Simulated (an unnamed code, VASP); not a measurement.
Cs: VASP beside the unnamed code

```
CELL_PARAMETERS angstrom
5.52895 0.00000 0.00000
-2.76447 4.78821 0.00000
0.00000 0.00000 9.19634
ATOMIC_POSITIONS crystal
Cs 0.66667 0.33333 0.75000
Cs 0.33333 0.66667 0.25000
```

Alike in both runs: task single point; functional PBE; k mesh 6 × 6 × 3; occupations fermi-dirac, width 0.05 eV; no spin polarisation.

```csv
,VASP,unnamed code
version,VASP 6.6.1,unnamed code
potentials or method,"VASP PAW PBE potentials, release 64 (Cs_sv)",unnamed-code PAW
plane-wave cutoff (eV),520,420
valence electrons in the cell,18,18
```

|  | VASP | unnamed code | unnamed code less VASP |
| --- | --- | --- | --- |
| gap on the k mesh at the Fermi level (eV) | none | none | - |
| pressure (GPa) | -0.1 | 0.0 | +0.01 |
| traceless stress, the component that is largest in VASP (GPa) | -0.05 | -0.05 | 0.000 |

A gap of «none» marks a metal or a gap that the smearing closes. The functional is the same, so the differences come from potentials, cutoffs and numerics.

Spin-orbit coupling is off throughout.

How long it took:

|  | VASP | unnamed code |
| --- | --- | --- |
| wall time | not given | 2.9 s |
| run on | 1 core | 2 threads |
| processor | Intel Xeon Platinum 8259CL (Skylake/Cascade Lake) | Intel Xeon at 2.7 GHz |
| launch command | `mpirun -np 1 vasp_std > vasp.out` | `dft run input.yaml --threads 2 --pin off --max-ram 5120MiB --backend cpu --events-out ev --progress --plain --runs-dir out` |

Each run was timed once on a host shared with other jobs, which can slow it. A time includes anything else that the run computed. The unnamed code was a development build.
